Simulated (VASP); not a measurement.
# Al31SiN32 (a cell with a defect) in VASP: notebook

Runs on Al31SiN32 (a cell with a defect). Level: PBEsol. Tasks: single point.

Program: VASP 6.6.1. These are calculated values, not measurements. Logs are shortened: lines on timing, memory, paths and dates and some standing lists are left out, and cuts for length are marked.

**1. The cell of the first run**

The cell holds a defect, 64 atoms: a = 8.755 Å, b = 8.755 Å, c = 8.755 Å, α = 90.00°, β = 90.00°, γ = 90.00°.

**2. Single point, PBEsol**

Input file INCAR:

```
SYSTEM = Al31SiN32
PREC = Accurate
ENCUT = 520
EDIFF = 1E-6
ISMEAR = -1
SIGMA = 0.05
LREAL = Auto
LASPH = .TRUE.
NELM = 120
ALGO = Normal
ISIF = 2
LWAVE = .FALSE.
LCHARG = .FALSE.
GGA = PS
NELECT = 258.0
ISYM = 0
NBANDS = 166
GGA_COMPAT = .FALSE.
```

Input file KPOINTS:

```
Automatic mesh
0
Gamma
  1 1 1
  0.25 0.25 0.25
```

Input file POSCAR:

```
Al31SiN32
1.0
    8.7554440000      0.0000000000      0.0000000000
    0.0000000000      8.7554440000      0.0000000000
    0.0000000000      0.0000000000      8.7554440000
Al Si N
31 1 32
Direct
    0.9989120000      0.9991000000      0.9992870000
    0.9984130000      0.9985830000      0.4991980000
    0.9984050000      0.4989850000      0.9987640000
    0.9985640000      0.4988590000      0.4990320000
    0.4987940000      0.9985730000      0.9987960000
    0.4986700000      0.9987670000      0.4990430000
    0.4986550000      0.4988340000      0.9989500000
    0.2513840000      0.2515190000      0.9983370000
    0.2511830000      0.2513440000      0.4967900000
    0.2511440000      0.7514070000      0.9987290000
    0.2516760000      0.7517340000      0.5002880000
    0.7513040000      0.2513010000      0.9987570000
    0.7515680000      0.2518560000      0.5002720000
    0.7508040000      0.7509390000      0.9989430000
    0.7511950000      0.7512960000      0.4965690000
    0.2513670000      0.9981270000      0.2517680000
    0.2511590000      0.9985580000      0.7516840000
    0.2511810000      0.4966010000      0.2515680000
    0.2516980000      0.5000710000      0.7519910000
    0.7513080000      0.9985350000      0.2515220000
    0.7508010000      0.9987460000      0.7512150000
    0.7515900000      0.5000920000      0.2521180000
    0.7511850000      0.4964140000      0.7515560000
    0.9979500000      0.2515180000      0.2517810000
    0.9983880000      0.2512860000      0.7516890000
    0.9983640000      0.7514520000      0.2515510000
    0.9985640000      0.7509620000      0.7511830000
    0.4963990000      0.2513270000      0.2515820000
    0.4999260000      0.2518310000      0.7519780000
    0.4999190000      0.7517110000      0.2520920000
    0.4962320000      0.7513420000      0.7515820000
    0.4977260000      0.4979330000      0.4981210000
    0.1253440000      0.1255250000      0.1257430000
    0.1263040000      0.1264560000      0.6251220000
    0.1262860000      0.6248920000      0.1266710000
    0.1258000000      0.6247720000      0.6250150000
    0.6247420000      0.1264470000      0.1266860000
    0.6246280000      0.1259520000      0.6249930000
    0.6246100000      0.6247670000      0.1261980000
    0.6167750000      0.6169310000      0.6171420000
    0.3753030000      0.3754790000      0.1254490000
    0.3820880000      0.3822440000      0.6186580000
    0.3754110000      0.8740770000      0.1260330000
    0.3753430000      0.8752780000      0.6254640000
    0.8739660000      0.3755800000      0.1260440000
    0.8751100000      0.3754910000      0.6254820000
    0.8748870000      0.8750720000      0.1250140000
    0.8736830000      0.8738560000      0.6253920000
    0.3753090000      0.1252280000      0.3756880000
    0.3754150000      0.1257980000      0.8743330000
    0.3820720000      0.6184510000      0.3824600000
    0.3753170000      0.6252820000      0.8754850000
    0.8739460000      0.1258100000      0.3758060000
    0.8749020000      0.1248020000      0.8752930000
    0.8750880000      0.6252900000      0.3757490000
    0.8737020000      0.6251730000      0.8740580000
    0.1250640000      0.3754670000      0.3756920000
    0.1256540000      0.3755840000      0.8743450000
    0.1256540000      0.8741150000      0.3758220000
    0.1246320000      0.8750640000      0.8752730000
    0.6182530000      0.3822390000      0.3824730000
    0.6251120000      0.3754990000      0.8754890000
    0.6251120000      0.8752650000      0.3757020000
    0.6250110000      0.8738770000      0.8741060000
```

Potentials or basis: VASP PAW PBE potentials, release 64 (Al, Si, N).

Launch:

```bash
cat potpaw_PBE.64/Al/POTCAR potpaw_PBE.64/Si/POTCAR potpaw_PBE.64/N/POTCAR > POTCAR
mpirun -np 1 vasp_std > vasp.out
```

OUTCAR:

```text
SYSTEM = Al31SiN32
   PREC = Accurate
   ENCUT = 520
   EDIFF = 1E-6
   ISMEAR = -1
   LREAL = Auto
   LASPH = .TRUE.
   NELM = 120
   ISIF = 2
   GGA = PS
   NELECT = 258.0
   ISYM = 0

 ion  position               nearest neighbor table
   1  0.999  0.999  0.999-  54 1.89  60 1.89  47 1.89  33 1.92  21 3.07  27 3.07  14 3.07  25 3.09
                            12 3.09  20 3.09  17 3.09  26 3.10  10 3.10   8 3.13  24 3.13  16 3.13
   2  0.998  0.999  0.499-  59 1.90  53 1.90  48 1.90  34 1.93  15 3.06  26 3.06  20 3.06  27 3.09
                            21 3.09  11 3.10  13 3.10  24 3.10  16 3.10  25 3.13  17 3.13   9 3.13
   3  0.998  0.499  0.999-  58 1.90  45 1.90  56 1.90  35 1.93  23 3.06  25 3.06  12 3.06  14 3.09
                            27 3.09  19 3.10  22 3.10   8 3.10  24 3.10  10 3.13  26 3.13  18 3.13
   4  0.999  0.499  0.499-  55 1.89  57 1.89  46 1.89  36 1.92  22 3.06  13 3.06  24 3.06  15 3.09
                            23 3.10  26 3.10  18 3.10   9 3.10  25 3.10  27 3.12  11 3.13  19 3.13
   5  0.499  0.999  0.999-  50 1.90  43 1.90  64 1.90  37 1.93  31 3.06  17 3.06  10 3.06  21 3.09
                            14 3.09  29 3.10  30 3.10   8 3.10  16 3.10  12 3.13  20 3.13  28 3.13
   6  0.499  0.999  0.499-  49 1.89  44 1.89  63 1.89  38 1.92  30 3.06  11 3.06  16 3.06  31 3.10
                            15 3.10  28 3.10   9 3.10  17 3.10  20 3.10  21 3.12  13 3.13  29 3.13
   7  0.499  0.499  0.999-  41 1.89  52 1.89  62 1.89  39 1.92  19 3.06  29 3.06   8 3.06  31 3.09
                            23 3.10  10 3.10  18 3.10  28 3.10  12 3.10  14 3.12  30 3.13  22 3.13
   8  0.251  0.252  0.998-  50 1.89  58 1.89  41 1.90  33 1.92   7 3.06  19 3.06  29 3.06  28 3.09
                            18 3.09  17 3.09  25 3.09   5 3.10   3 3.10   1 3.13  16 3.14  24 3.14
   9  0.251  0.251  0.497-  57 1.88  49 1.88  34 1.91  42 1.94  28 3.04  18 3.04  32 3.05  16 3.09
[... 77 lines left out ...]
  63  0.625  0.875  0.376-  15 1.88  30 1.88   6 1.89  20 1.89
  64  0.625  0.874  0.874-  21 1.89  14 1.89  31 1.89   5 1.90

IMPORTANT INFORMATION: All symmetrisations will be switched off!
NOSYMM: (Re-)initialisation of all symmetry stuff for point group C_1.

----------------------------------------------------------------------------------------

                                     Primitive cell

  volume of cell :     671.1731

  direct lattice vectors                    reciprocal lattice vectors
     8.755444000  0.000000000  0.000000000     0.114214653  0.000000000  0.000000000
     0.000000000  8.755444000  0.000000000     0.000000000  0.114214653  0.000000000
     0.000000000  0.000000000  8.755444000     0.000000000  0.000000000  0.114214653

  length of vectors
     8.755444000  8.755444000  8.755444000     0.114214653  0.114214653  0.114214653

  position of ions in fractional coordinates (direct lattice)
     0.998912000  0.999100000  0.999287000
     0.998413000  0.998583000  0.499198000
     0.998405000  0.498985000  0.998764000
     0.998564000  0.498859000  0.499032000
     0.498794000  0.998573000  0.998796000
     0.498670000  0.998767000  0.499043000
[... 56 lines left out ...]
     0.625112000  0.875265000  0.375702000
     0.625011000  0.873877000  0.874106000

  ion indices of the primitive-cell ions
   primitive index   ion index
                 1           1
                 2           2
                 3           3
                 4           4
                 5           5
                 6           6
[... 56 lines left out ...]
                63          63
                64          64

----------------------------------------------------------------------------------------

 KPOINTS: Automatic mesh

Automatic generation of k-mesh.
 Grid dimensions read from file:
 generate k-points for:    1    1    1

 Generating k-lattice:

  Cartesian coordinates                     Fractional coordinates (reciprocal lattice)
     0.114214653  0.000000000  0.000000000     1.000000000  0.000000000  0.000000000
[... 43 lines left out ...]
 non-spin polarized calculation
  energy-cutoff  :      520.00
  volume of cell :      671.17
 maximum number of plane-waves:     18052
 NGX is ok and might be reduce to    70

 number of electron     257.9999937 magnetization

 Free energy of the ion-electron system (eV)
  ---------------------------------------------------
  ext. energy  EPLUGINS =         0.00000000
  ---------------------------------------------------
  free energy    TOTEN  =      -489.50291354 eV

  energy without entropy =     -489.39576813  energy(sigma->0) =     -489.44934083

 E-fermi :   9.7308     XC(G=0): -11.1459

 val. band max:        9.6584565574   @ k =   0.2500  -0.2500   0.2500
 cond. band min:       9.8385418871   @ k =  -0.2500  -0.2500   0.2500
 fundamental gap:      0.1800853297
 Fermi energy:         9.7307575124

 k-point     1 :       0.2500    0.2500    0.2500
  band No.  band energies     occupation
      1      -9.3563      2.00000
      2      -8.6433      2.00000
      3      -8.3548      2.00000
      4      -8.3545      2.00000
      5      -7.9966      2.00000
      6      -7.8818      2.00000
[... 133 lines left out ...]
    140      11.5042      0.00000
    141      11.5130      0.00000

 k-point     2 :      -0.2500    0.2500    0.2500
  band No.  band energies     occupation
      1      -9.3557      2.00000
      2      -8.6542      2.00000
      3      -8.3547      2.00000
      4      -8.3314      2.00000
      5      -8.0068      2.00000
      6      -7.8830      2.00000
[... 133 lines left out ...]
    140      11.4911      0.00000
    141      11.5289      0.00000

 k-point     3 :      -0.2500   -0.2500    0.2500
  band No.  band energies     occupation
      1      -9.3557      2.00000
      2      -8.6542      2.00000
      3      -8.3545      2.00000
      4      -8.3313      2.00000
      5      -8.0071      2.00000
      6      -7.8830      2.00000
[... 133 lines left out ...]
    140      11.4911      0.00000
    141      11.5291      0.00000

 k-point     4 :       0.2500   -0.2500    0.2500
  band No.  band energies     occupation
      1      -9.3557      2.00000
      2      -8.6542      2.00000
      3      -8.3546      2.00000
      4      -8.3312      2.00000
      5      -8.0070      2.00000
      6      -7.8828      2.00000
[... 133 lines left out ...]
    140      11.4918      0.00000
    141      11.5288      0.00000
 [bands above 141 left out]

------------------------ aborting loop because EDIFF is reached ----------------------------------------

  FORCE on cell =-STRESS in cart. coord.  units (eV):
  Direction    XX          YY          ZZ          XY          YZ          ZX
  --------------------------------------------------------------------------------------
  -------------------------------------------------------------------------------------
  Total        7.0330035      7.0166363      7.0265118     -0.5433940     -0.5404891     -0.5475675
  in kB       16.7886933     16.7496225     16.7731966     -1.2971521     -1.2902178     -1.3071147
  external PRESSURE =      16.7705041 kB  Pullay stress =       0.0000000 kB

 VOLUME and BASIS-vectors are now :
 -----------------------------------------------------------------------------
  energy-cutoff  :      520.00
  volume of cell :      671.17
      direct lattice vectors                 reciprocal lattice vectors
     8.755444000  0.000000000  0.000000000     0.114214653  0.000000000  0.000000000
     0.000000000  8.755444000  0.000000000     0.000000000  0.114214653  0.000000000
     0.000000000  0.000000000  8.755444000     0.000000000  0.000000000  0.114214653

 POSITION                                       TOTAL-FORCE (eV/Angst)
 -----------------------------------------------------------------------------------
      8.74592      8.74756      8.74920         0.096741      0.091929      0.096297
      8.74155      8.74304      4.37070         0.102648      0.104648      0.113588
      8.74148      4.36884      8.74462         0.104867      0.108418      0.108968
      8.74287      4.36773      4.36925         0.123950      0.098514      0.107624
      4.36716      8.74295      8.74490         0.113221      0.105006      0.108782
      4.36608      8.74465      4.36934         0.107180      0.115573      0.102429
[... 56 lines left out ...]
      5.47313      7.66333      3.28944        -0.035839     -0.032318     -0.027125
      5.47225      7.65118      7.65319        -0.045093     -0.029578     -0.028940
 -----------------------------------------------------------------------------------
    total drift:                                0.015686      0.006838      0.008609

  FREE ENERGIE OF THE ION-ELECTRON SYSTEM (eV)
  ---------------------------------------------------
  free  energy   TOTEN  =      -489.5029135404 eV

  energy  without entropy=     -489.3957681283  energy(sigma->0) =     -489.44934083
```

It took 23 min on 1 thread of Oxide Virtual Turin-like, shared host; peak memory 0.81 GiB.

Results:

- Free energy: -489.5029 eV
- Largest force: 0.220 eV/Å

Forces on the atoms (eV/Å):
```
Al   0.097  0.092  0.096
Al   0.103  0.105  0.114
Al   0.105  0.108  0.109
Al   0.124  0.099  0.108
Al   0.113  0.105  0.109
Al   0.107  0.116  0.102
Al   0.106  0.103  0.120
Al  -0.082 -0.079  0.168
Al  -0.062 -0.062  0.136
Al  -0.086 -0.074  0.146
Al  -0.098 -0.090  0.157
Al  -0.082 -0.082  0.144
Al  -0.089 -0.100  0.158
Al  -0.072 -0.069  0.135
Al  -0.085 -0.068  0.175
Al  -0.079  0.166 -0.083
Al  -0.087  0.138 -0.084
Al  -0.064  0.132 -0.062
Al  -0.101  0.153 -0.095
Al  -0.085  0.145 -0.083
Al  -0.069  0.131 -0.074
Al  -0.093  0.150 -0.106
Al  -0.080  0.161 -0.079
Al   0.168 -0.078 -0.083
Al   0.141 -0.082 -0.084
Al   0.146 -0.080 -0.089
Al   0.134 -0.068 -0.071
Al   0.137 -0.062 -0.065
Al   0.154 -0.098 -0.093
Al   0.152 -0.087 -0.104
Al   0.165 -0.078 -0.082
Si   0.129  0.124  0.129
N   -0.014 -0.018 -0.016
N   -0.021 -0.021 -0.005
N   -0.023 -0.004 -0.020
N   -0.004 -0.008 -0.010
N   -0.007 -0.019 -0.022
N   -0.009 -0.002 -0.006
N   -0.006 -0.009 -0.006
N    0.031  0.034  0.034
N   -0.027 -0.029 -0.035
N   -0.065 -0.064 -0.021
N   -0.035 -0.031  0.008
N   -0.030 -0.033 -0.031
N   -0.037 -0.031  0.007
N   -0.032 -0.029 -0.034
N   -0.024 -0.031 -0.011
N   -0.027 -0.027 -0.045
N   -0.029 -0.037 -0.026
N   -0.032  0.009 -0.033
N   -0.065 -0.023 -0.063
N   -0.025 -0.038 -0.033
N   -0.033  0.006 -0.033
N   -0.027 -0.010 -0.029
N   -0.026 -0.039 -0.036
N   -0.028 -0.044 -0.024
N   -0.036 -0.024 -0.027
N    0.007 -0.036 -0.035
N    0.005 -0.034 -0.036
N   -0.010 -0.027 -0.026
N   -0.022 -0.062 -0.065
N   -0.035 -0.029 -0.032
N   -0.036 -0.032 -0.027
N   -0.045 -0.030 -0.029
```

Caveat: the cell carries a net charge on a neutralising background, which shifts energy and pressure; the cell is charged against a uniform background, so pressure and absolute levels hang on convention; the PAW data sets were made with another functional, which shifts forces and pressure a little.

**3. Single point, PBEsol**

Input file INCAR:

```
SYSTEM = Al31SiN32
ALGO = Normal
EDIFF = 1E-6
ENCUT = 520
GGA = PS
GGA_COMPAT = .FALSE.
ISIF = 2
ISMEAR = -1
ISYM = 0
LASPH = .TRUE.
LCHARG = .FALSE.
LREAL = Auto
LWAVE = .FALSE.
NBANDS = 166
NELECT = 256.0
NELM = 120
PREC = Accurate
SIGMA = 0.05
```

KPOINTS is that of step 2.

Input file POSCAR:

```
Al31SiN32
1.0
    8.7554440000      0.0000000000      0.0000000000
    0.0000000000      8.7554440000      0.0000000000
    0.0000000000      0.0000000000      8.7554440000
Al Si N
31 1 32
Direct
    0.9998470000      0.9999940000      0.0001960000
    0.9998320000      0.0000350000      0.5001640000
    0.9998460000      0.4998830000      0.0002540000
    0.9998100000      0.5000280000      0.5002130000
    0.4997750000      0.9999660000      0.0001720000
    0.4998030000      0.0000420000      0.5002480000
    0.4998720000      0.4999920000      0.0002410000
    0.2498620000      0.2499990000      0.0000280000
    0.2497320000      0.2499940000      0.4981100000
    0.2499040000      0.7498660000      0.0003310000
    0.2498520000      0.7499660000      0.5022580000
    0.7497460000      0.2500970000      0.0003910000
    0.7498410000      0.2500970000      0.5023190000
    0.7498760000      0.7499780000      0.0001300000
    0.7499010000      0.7500830000      0.4982040000
    0.2498350000      0.9998380000      0.2502340000
    0.2498960000      0.0000780000      0.7501480000
    0.2497870000      0.4977610000      0.2501850000
    0.2498220000      0.5020560000      0.7502690000
    0.7497520000      0.0001400000      0.2502960000
    0.7498060000      0.9999840000      0.7501800000
    0.7498580000      0.5021600000      0.2502280000
    0.7499510000      0.4979920000      0.7503300000
    0.9996310000      0.2500290000      0.2502500000
    0.9999270000      0.2501060000      0.7501760000
    0.0000190000      0.7499010000      0.2502540000
    0.9997530000      0.7499230000      0.7501530000
    0.4976880000      0.2499550000      0.2501830000
    0.5019250000      0.2500510000      0.7502590000
    0.5019080000      0.7500140000      0.2502090000
    0.4978340000      0.7499880000      0.7502740000
    0.4999040000      0.5000280000      0.5002930000
    0.1251400000      0.1253510000      0.1255540000
    0.1262650000      0.1264550000      0.6249880000
    0.1263240000      0.6246680000      0.1266810000
    0.1251940000      0.6248060000      0.6250610000
    0.6245510000      0.1264510000      0.1266510000
    0.6246850000      0.1254200000      0.6250520000
    0.6246840000      0.6248870000      0.1255200000
    0.6176360000      0.6176770000      0.6179720000
    0.3752870000      0.3753960000      0.1255280000
    0.3824120000      0.3825770000      0.6179600000
    0.3753850000      0.8738590000      0.1266320000
    0.3753600000      0.8748980000      0.6250910000
    0.8736620000      0.3756020000      0.1267220000
    0.8748030000      0.3755780000      0.6251040000
    0.8748710000      0.8750230000      0.1256230000
    0.8737860000      0.8739470000      0.6250310000
    0.3752320000      0.1253620000      0.3756820000
    0.3754070000      0.1264790000      0.8740300000
    0.3824380000      0.6176880000      0.3827770000
    0.3753280000      0.6247570000      0.8751620000
    0.8736580000      0.1264790000      0.3758230000
    0.8748260000      0.1254190000      0.8752590000
    0.8747990000      0.6249170000      0.3756950000
    0.8738410000      0.6247580000      0.8742030000
    0.1250930000      0.3754550000      0.3756740000
    0.1262680000      0.3755350000      0.8740900000
    0.1263270000      0.8738400000      0.3757940000
    0.1252200000      0.8749690000      0.8752500000
    0.6176520000      0.3826590000      0.3827820000
    0.6247270000      0.3755410000      0.8751810000
    0.6246540000      0.8749700000      0.3757480000
    0.6246440000      0.8739160000      0.8741170000
```

Potentials or basis: VASP PAW PBE potentials, release 64 (Al, Si, N).

Launch:

```bash
cat potpaw_PBE.64/Al/POTCAR potpaw_PBE.64/Si/POTCAR potpaw_PBE.64/N/POTCAR > POTCAR
mpirun -np 1 vasp_std > vasp.out
```

Wall time 24 min (1 thread of Oxide Virtual Turin-like, shared host); peak memory 0.81 GiB.

Results (log left out):

```
Free energy   : -509.0010 eV
Largest force : 0.049 eV/Å
```

Forces on the atoms (eV/Å):
```
Al   0.020  0.022  0.022
Al   0.025  0.016  0.024
Al   0.025  0.030  0.020
Al   0.024  0.021  0.017
Al   0.028  0.026  0.022
Al   0.023  0.018  0.016
Al   0.017  0.019  0.018
Al   0.021  0.022  0.028
Al   0.019  0.012  0.025
Al   0.022  0.019  0.023
Al   0.019  0.024  0.021
Al   0.020  0.018  0.018
Al   0.024  0.015  0.015
Al   0.013  0.022  0.024
Al   0.019  0.021  0.024
Al   0.027  0.024  0.023
Al   0.021  0.024  0.018
Al   0.018  0.034  0.015
Al   0.017  0.015  0.017
Al   0.018  0.019  0.021
Al   0.018  0.017  0.020
Al   0.021  0.015  0.017
Al   0.017  0.025  0.019
Al   0.022  0.021  0.022
Al   0.020  0.016  0.016
Al   0.018  0.022  0.025
Al   0.023  0.024  0.024
Al   0.030  0.015  0.020
Al   0.018  0.016  0.019
Al   0.017  0.024  0.018
Al   0.024  0.022  0.023
Si   0.020  0.021  0.012
N   -0.018 -0.021 -0.020
N   -0.022 -0.021 -0.018
N   -0.022 -0.017 -0.022
N   -0.023 -0.016 -0.020
N   -0.018 -0.024 -0.019
N   -0.021 -0.026 -0.017
N   -0.018 -0.020 -0.018
N   -0.008  0.002 -0.004
N   -0.017 -0.015 -0.025
N   -0.029 -0.028 -0.007
N   -0.022 -0.021 -0.019
N   -0.026 -0.012 -0.023
N   -0.018 -0.025 -0.025
N   -0.015 -0.030 -0.023
N   -0.023 -0.023 -0.023
N   -0.026 -0.024 -0.022
N   -0.016 -0.027 -0.018
N   -0.022 -0.028 -0.016
N   -0.029 -0.007 -0.027
N   -0.020 -0.011 -0.011
N   -0.017 -0.022 -0.024
N   -0.022 -0.023 -0.024
N   -0.014 -0.023 -0.019
N   -0.027 -0.017 -0.027
N   -0.022 -0.021 -0.017
N   -0.020 -0.020 -0.018
N   -0.027 -0.017 -0.023
N   -0.023 -0.023 -0.027
N   -0.019 -0.036 -0.028
N   -0.022 -0.027 -0.012
N   -0.019 -0.015 -0.025
N   -0.019 -0.024 -0.023
```

Levels at points of the mesh, in eV from the Fermi level:
| k point | band 126 | band 127 | band 128 | band 129 | band 130 | band 131 |
| --- | --- | --- | --- | --- | --- | --- |
| (0.25, 0.25, 0.25) | -1.42 | -1.30 | -1.30 | 2.78 | 2.79 | 2.80 |

Caveat: the cell carries a net charge on a neutralising background, which shifts energy and pressure; the cell is charged against a uniform background, so pressure and absolute levels hang on convention; the PAW data sets were made with another functional, which shifts forces and pressure a little.
